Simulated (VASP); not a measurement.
Runs of VASP 6.6.1 on MnO2. Symmetry: R-3m, No. 166, trigonal system. The conventional cell has a = 2.857 Å, b = 2.857 Å, c = 13.752 Å, α = 90.00°, β = 90.00°, γ = 120.00°. Within 2.5 Å of Mn (site symmetry -3m) lie 6 O at 1.90 Å. Within 2.6 Å of O (site symmetry 3m) lie 3 Mn at 1.90 Å and 3 O at 2.51 Å. 

| level | k mesh | smearing | gap on the mesh (eV) | pressure (GPa) | moment (μB) | largest force (eV/Å) |
| --- | --- | --- | --- | --- | --- | --- |
| revPBE | 5 × 5 × 5 | methfessel-paxton 0.1 eV | 1.03 | (c) | 3.00 | 0.35 |
| PBE | 6 × 6 × 6 | methfessel-paxton 0.272114 eV | 0.89 | 4.6 | 3.00 | 0.19 |
| PBE | 1 × 1 × 2 | gaussian 0.1 eV | (a) | 5.9 | 3.00 | 2.02 |
| PBE | 3 × 3 × 3 | gaussian 0.1 eV | 0.98 | (b) | 3.00 | 0.25 |

Alike in all rows: task single point; potentials or basis VASP PAW PBE potentials, release 64 (Mn_sv, O); spin collinear, ferromagnetic start; cell as given; cutoff (eV) 700.

Question: Estimate the missing entries.

Answer: (a) 1.30; (b) 5.0; (c) 8.3.

Caveats: all runs use coarse meshes; a cell with one magnetic atom can't hold antiferromagnetic order, which such compounds often take; the PAW data sets were made with another functional, which shifts forces and pressure a little (at least some runs); forces of over 1 eV/Å act on the atoms, so gaps and moduli don't describe the material at rest (at least some runs).

A k mesh can miss the band edges.

Wall-clock times with 3 atoms in the input: PBE single point (3 runs), 20 s to 3.2 min each on one MPI rank of AMD EPYC 7R13 (Zen 3); revPBE single point, 22 min on one MPI rank of AMD EPYC 7571. Launch command: `mpirun -np 1 vasp_std > vasp.out`. This isn't a like-for-like benchmark. The hosts were shared with other jobs.
